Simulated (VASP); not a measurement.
# K2S (Fm-3m) in VASP: notebook, part 2 of 2

VASP 6.6.1. Earlier steps stand in the parts before.

## 3. Elastic constants, PBEsol

This run uses another cell than the first one, of 25.04 Å³/atom.

The input, INCAR:

```
SYSTEM = K2S
  PREC = Accurate
  ENCUT = 500
  EDIFF = 1E-8
  ISMEAR = 0
  SIGMA = 0.01
  LREAL = .FALSE.
  LASPH = .TRUE.
  NELM = 120
  ALGO = Normal
  ISIF = 3
  LWAVE = .FALSE.
  LCHARG = .FALSE.
  GGA = PS
  NBANDS = 19
  IBRION = 6
  NFREE = 2
  POTIM = 0.015
  NSW = 1
  GGA_COMPAT = .FALSE.
```

The input, KPOINTS:

```
regular mesh
0
G
  6 6 6
  0 0 0
```

The input, POSCAR:

```
K2S
1.0
    0.0000000000      3.3487620662      3.3487620662
    3.3487620662      0.0000000000      3.3487620662
    3.3487620662      3.3487620662      0.0000000000
K S
2 1
Direct
    0.2500000000      0.2500000000      0.2500000000
    0.7500000000      0.7500000000      0.7500000000
    0.0000000000      0.0000000000      0.0000000000
```

Potentials or basis: VASP PAW PBE potentials, release 64 (K_sv, S).

Launch:

```bash
$ cat potpaw_PBE.64/K_sv/POTCAR potpaw_PBE.64/S/POTCAR > POTCAR
$ mpirun -np 1 vasp_std > vasp.out
```

OUTCAR:

```text
SYSTEM = K2S
   PREC = Accurate
   ENCUT = 500
   EDIFF = 1E-8
   ISMEAR = 0
   LREAL = .FALSE.
   LASPH = .TRUE.
   NELM = 120
   ISIF = 3
   GGA = PS
   IBRION = 6
   NFREE = 2
   POTIM = 0.015
   NSW = 1

 ion  position               nearest neighbor table
   1  0.250  0.250  0.250-   3 2.90   3 2.90   3 2.90   3 2.90   2 3.35   2 3.35   2 3.35   2 3.35
                             2 3.35   2 3.35
   2  0.750  0.750  0.750-   3 2.90   3 2.90   3 2.90   3 2.90   1 3.35   1 3.35   1 3.35   1 3.35
                             1 3.35   1 3.35
   3  0.000  0.000  0.000-   2 2.90   2 2.90   2 2.90   1 2.90   2 2.90   1 2.90   1 2.90   1 2.90

  LATTYP: Found a face centered cubic cell.
 ALAT       =     6.6975241324

  Lattice vectors:

 A1 = (   0.0000000000,   3.3487620662,   3.3487620662)
 A2 = (   3.3487620662,   0.0000000000,   3.3487620662)
 A3 = (   3.3487620662,   3.3487620662,   0.0000000000)

Analysis of symmetry for initial positions (statically):
=====================================================================
 Subroutine PRICEL returns:
 Original cell was already a primitive cell.

 Routine SETGRP: Setting up the symmetry group for a
 face centered cubic supercell.

 Subroutine GETGRP returns: Found 48 space group operations
 (whereof 48 operations were pure point group operations)
 out of a pool of 48 trial point group operations.

[... 898 lines left out ...]
  in kB      102.2033606    102.2633312    102.2633312     -0.0000000      0.0000000      0.0000000
  external PRESSURE =     102.2433410 kB  Pullay stress =       0.0000000 kB
[... 18 lines left out ...]
  FREE ENERGIE OF THE ION-ELECTRON SYSTEM (eV)
  ---------------------------------------------------
  free  energy   TOTEN  =        -9.2637081181 eV

  energy  without entropy=       -9.2637081181  energy(sigma->0) =       -9.26370812

 INTERNAL STRAIN TENSORS FROM STRAINED CELLS
 ============================================

 INTERNAL STRAIN TENSOR FOR ION    1 for displacements in x,y,z  (eV/Angst):
          X           Y           Z          XY          YZ          ZX
  --------------------------------------------------------------------------------
  x     0.00000     0.00000     0.00000     0.00000    -5.87411    -0.00000
  y     0.00000     0.00000     0.00000    -0.00000     0.00000    -5.87484
  z     0.00000     0.00000    -0.00000    -5.87456     0.00000     0.00000

 INTERNAL STRAIN TENSORS FROM DISPLACED ATOMS
 ============================================

 INTERNAL STRAIN TENSOR FOR ION    1 for displacements in x,y,z  (eV/Angst):
          X           Y           Z          XY          YZ          ZX
  --------------------------------------------------------------------------------
  x    -0.00000     0.00000     0.00000     0.00000    -5.87473     0.00000
  y     0.00000    -0.00000     0.00000     0.00000     0.00000    -5.87473
  z     0.00000     0.00000    -0.00000    -5.87473     0.00000     0.00000

 INTERNAL STRAIN TENSOR FOR ION    3 for displacements in x,y,z  (eV/Angst):
          X           Y           Z          XY          YZ          ZX
  --------------------------------------------------------------------------------
  x     0.00000     0.00000     0.00000     0.00000     0.00000     0.00000
  y     0.00000     0.00000     0.00000     0.00000     0.00000     0.00000
  z     0.00000     0.00000     0.00000     0.00000     0.00000     0.00000

 Eigenvectors and eigenvalues of the dynamical matrix
 ----------------------------------------------------

   1 f  =    8.050535 THz    50.583002 2PiTHz  268.536934 cm-1    33.294322 meV
             X         Y         Z           dx          dy          dz
      1.674381  1.674381  1.674381    -0.359465   -0.127051    0.000000
      5.023143  5.023143  5.023143    -0.359465   -0.127051   -0.000000
      0.000000  0.000000  0.000000     0.794053    0.280653    0.000000
[... 43 lines left out ...]
   9 f/i=    0.000904 THz     0.005682 2PiTHz    0.030165 cm-1     0.003740 meV
             X         Y         Z           dx          dy          dz
      1.674381  1.674381  1.674381     0.585052   -0.111164    0.000000
      5.023143  5.023143  5.023143     0.585052   -0.111164   -0.000000
      0.000000  0.000000  0.000000     0.529702   -0.100648    0.000000

--------------------------------------------------------------------------------------------------------

 ELASTIC MODULI CONTR FROM IONIC RELAXATION (kBar)
 Direction    XX          YY          ZZ          XY          YZ          ZX
 --------------------------------------------------------------------------------
 XX          -0.0000      0.0000      0.0000      0.0000     -0.0000      0.0000
 YY           0.0000     -0.0000     -0.0000      0.0000      0.0000     -0.0000
 ZZ           0.0000     -0.0000     -0.0000     -0.0000      0.0000      0.0000
 XY           0.0000      0.0000     -0.0000   -313.8766     -0.0000     -0.0000
 YZ          -0.0000      0.0000      0.0000     -0.0000   -313.8766     -0.0000
 ZX           0.0000     -0.0000      0.0000     -0.0000     -0.0000   -313.8766
 --------------------------------------------------------------------------------

 TOTAL ELASTIC MODULI (kBar)
 Direction    XX          YY          ZZ          XY          YZ          ZX
 --------------------------------------------------------------------------------
 XX         594.4285    440.9933    440.9933      0.0000     -0.0000      0.0000
 YY         440.9933    594.4285    440.9933      0.0000      0.0000     -0.0000
 ZZ         440.9933    440.9933    594.4285     -0.0000      0.0000      0.0000
 XY           0.0000      0.0000     -0.0000     36.6330     -0.0000     -0.0000
 YZ          -0.0000      0.0000      0.0000     -0.0000     36.6330     -0.0000
 ZX           0.0000     -0.0000      0.0000     -0.0000     -0.0000     36.6330
 --------------------------------------------------------------------------------
```

It took 7.3 min on 1 thread of Intel Xeon 6975P-C (Granite Rapids), shared host; peak memory 0.3 GiB.

What came out:

| Quantity | Value |
| --- | --- |
| Elastic constants C11, C12, C44 | 70, 54, 4 GPa |
| Voigt bulk modulus | 59 GPa |
| Highest phonon frequency at Γ, LO-TO splitting left out | 269 cm⁻¹ |

Phonon frequencies in cm⁻¹ (negative: imaginary):
```csv
q point,frequencies
"(0.000, 0.000, 0.000)",0 0 0 181 181 181 269 269 269
```

Elastic tensor in Voigt notation (GPa, in the Cartesian axes of the cell as first typed):
```
70 54 54  0  0  0
54 70 54  0  0  0
54 54 70  0  0  0
 0  0  0  4  0  0
 0  0  0  0  4  0
 0  0  0  0  0  4
```

Clamped-ion elastic tensor (GPa):
```
70 54 54  0  0  0
54 70 54  0  0  0
54 54 70  0  0  0
 0  0  0 35  0  0
 0  0  0  0 35  0
 0  0  0  0  0 35
```

On the elastic constants: the cell is under a pressure of 10.2 GPa, the mean of the first three numbers on OUTCAR's first "in kB" line. That line isn't among those quoted here. By convention, VASP's IBRION = 6 tables give the curvature of the energy in logarithmic strain, while the moduli and stability follow from the slopes of stress against strain. In a stressed cell the two differ by the pressure in the nine constants of the upper-left block (C11, C12, …, C33). So 10.2 GPa was added to those nine, and the others, such as C44, are unchanged. That makes C11 70 GPa in place of 59, and the Voigt bulk modulus 59 GPa in place of 49. The table in the OUTCAR excerpt is as VASP printed it.

Caveat: the cell is under stress, which shifts elastic constants; the PAW data sets were made with another functional, which shifts forces and pressure a little.

## 4. Elastic constants, PBEsol

This run uses another cell than the first one, of 26.50 Å³/atom.

The input, INCAR:

```
SYSTEM = K2S
PREC = Accurate
ENCUT = 500
EDIFF = 1E-8
ISMEAR = 0
SIGMA = 0.01
LREAL = .False.
LASPH = .True.
NELM = 120
ALGO = Normal
ISIF = 3
LWAVE = .False.
LCHARG = .True.
GGA = PS
NBANDS = 19
IBRION = 6
NFREE = 2
POTIM = 0.015
NSW = 1
GGA_COMPAT = .False.
```

The input, KPOINTS:

```
Automatic mesh
0
Gamma
  6 6 6
  0 0 0
```

The input, POSCAR:

```
K2S
1.0
    0.0000000000      3.4127057187      3.4127057187
    3.4127057187      0.0000000000      3.4127057187
    3.4127057187      3.4127057187      0.0000000000
K S
2 1
Direct
    0.2500000000      0.2500000000      0.2500000000
    0.7500000000      0.7500000000      0.7500000000
    0.0000000000      0.0000000000      0.0000000000
```

Potentials or basis: VASP PAW PBE potentials, release 64 (K_sv, S).

Launch:

```bash
$ cat potpaw_PBE.64/K_sv/POTCAR potpaw_PBE.64/S/POTCAR > POTCAR
$ mpirun -np 1 vasp_std > vasp.out
```

OUTCAR:

```text
SYSTEM = K2S
   PREC = Accurate
   ENCUT = 500
   EDIFF = 1E-8
   ISMEAR = 0
   LREAL = .False.
   LASPH = .True.
   NELM = 120
   ISIF = 3
   GGA = PS
   IBRION = 6
   NFREE = 2
   POTIM = 0.015
   NSW = 1

 ion  position               nearest neighbor table
   1  0.250  0.250  0.250-   3 2.96   3 2.96   3 2.96   3 2.96   2 3.41   2 3.41   2 3.41   2 3.41
                             2 3.41   2 3.41
   2  0.750  0.750  0.750-   3 2.96   3 2.96   3 2.96   3 2.96   1 3.41   1 3.41   1 3.41   1 3.41
                             1 3.41   1 3.41
   3  0.000  0.000  0.000-   2 2.96   2 2.96   2 2.96   1 2.96   2 2.96   1 2.96   1 2.96   1 2.96

  LATTYP: Found a face centered cubic cell.
 ALAT       =     6.8254114374

  Lattice vectors:

[... 955 lines left out ...]
  x     0.00000     0.00000     0.00000     0.00000    -4.71564     0.00000
  y     0.00000     0.00000     0.00000     0.00000     0.00000    -4.71564
  z     0.00000     0.00000     0.00000    -4.71564     0.00000     0.00000

 INTERNAL STRAIN TENSOR FOR ION    3 for displacements in x,y,z  (eV/Angst):
          X           Y           Z          XY          YZ          ZX
  --------------------------------------------------------------------------------
  x     0.00000     0.00000     0.00000     0.00000     0.00000     0.00000
  y     0.00000     0.00000     0.00000     0.00000     0.00000     0.00000
  z     0.00000     0.00000     0.00000     0.00000     0.00000     0.00000

 Eigenvectors and eigenvalues of the dynamical matrix
 ----------------------------------------------------

   1 f  =    7.371510 THz    46.316566 2PiTHz  245.887119 cm-1    30.486104 meV
             X         Y         Z           dx          dy          dz
      1.706353  1.706353  1.706353    -0.368942    0.096095   -0.000000
      5.119059  5.119059  5.119059    -0.368942    0.096095    0.000000
      0.000000  0.000000  0.000000     0.815005   -0.212278    0.000000
[... 43 lines left out ...]
   9 f/i=    0.000910 THz     0.005718 2PiTHz    0.030353 cm-1     0.003763 meV
             X         Y         Z           dx          dy          dz
      1.706353  1.706353  1.706353     0.030521   -0.594741   -0.000000
      5.119059  5.119059  5.119059     0.030521   -0.594741   -0.000000
      0.000000  0.000000  0.000000     0.027633   -0.538461    0.000000

--------------------------------------------------------------------------------------------------------

 ELASTIC MODULI CONTR FROM IONIC RELAXATION (kBar)
 Direction    XX          YY          ZZ          XY          YZ          ZX
 --------------------------------------------------------------------------------
 XX          -0.0000      0.0000     -0.0000      0.0000      0.0000     -0.0000
 YY           0.0000     -0.0000      0.0000     -0.0000     -0.0000      0.0000
 ZZ          -0.0000      0.0000     -0.0000      0.0000      0.0000     -0.0000
 XY           0.0000     -0.0000      0.0000   -219.1727     -0.0000      0.0000
 YZ           0.0000     -0.0000      0.0000     -0.0000   -219.1727      0.0000
 ZX          -0.0000      0.0000     -0.0000      0.0000      0.0000   -219.1727
 --------------------------------------------------------------------------------

 TOTAL ELASTIC MODULI (kBar)
 Direction    XX          YY          ZZ          XY          YZ          ZX
 --------------------------------------------------------------------------------
 XX         537.6008    351.1036    351.1036      0.0000      0.0000      0.0000
 YY         351.1036    537.6008    351.1036     -0.0000     -0.0000      0.0000
 ZZ         351.1036    351.1036    537.6008      0.0000      0.0000      0.0000
 XY           0.0000     -0.0000      0.0000     66.4815     -0.0000      0.0000
 YZ           0.0000     -0.0000      0.0000     -0.0000     66.4815      0.0000
 ZX           0.0000      0.0000      0.0000      0.0000      0.0000     66.4815
 --------------------------------------------------------------------------------
```

stdout:

```text
POSCAR found type information on POSCAR K S
 POSCAR found :  2 types and       3 ions
 scaLAPACK will be used
 -----------------------------------------------------------------------------
|                                                                             |
|                                                                             |
|     You enforced a specific xc type in the INCAR file but a different       |
|     I HOPE YOU KNOW WHAT YOU ARE DOING!                                     |
[... 32 lines left out ...]
 Finite differences progress:
 bond charge predicted
 Finite differences progress:
 bond charge predicted
 Finite differences progress:
 bond charge predicted
 Finite differences progress:
 bond charge predicted
 Finite differences progress:
 bond charge predicted
 Finite differences progress:
 bond charge predicted
 Finite differences progress:
```

Wall time 8 min (1 thread of Intel Xeon 6975P-C (Granite Rapids), shared host); peak memory 0.31 GiB.

Results:

```yaml
Elastic_constants_C11_C12_C44: 61, 42, 7 GPa
Voigt_bulk_modulus: 48 GPa
Highest_phonon_frequency_at_Γ_LO-TO_splitting_left_out: 246 cm⁻¹
```

Phonon frequencies in cm⁻¹ (negative: imaginary):
```csv
q point,frequencies
"(0.000, 0.000, 0.000)",0 0 0 169 169 169 246 246 246
```

Elastic tensor in Voigt notation (GPa, in the Cartesian axes of the cell as first typed):
```
61 42 42  0  0  0
42 61 42  0  0  0
42 42 61  0  0  0
 0  0  0  7  0  0
 0  0  0  0  7  0
 0  0  0  0  0  7
```

Clamped-ion elastic tensor (GPa):
```
61 42 42  0  0  0
42 61 42  0  0  0
42 42 61  0  0  0
 0  0  0 29  0  0
 0  0  0  0 29  0
 0  0  0  0  0 29
```

On the elastic constants: here the cell is under a pressure of 7.2 GPa, so 7.2 GPa was added to the nine constants of the upper-left block (C11, C12, …, C33). That makes C11 61 GPa in place of 54, and the Voigt bulk modulus 48 GPa in place of 41. The table in the OUTCAR excerpt is as VASP printed it.

Caveat: the cell is under stress, which shifts elastic constants; the PAW data sets were made with another functional, which shifts forces and pressure a little.
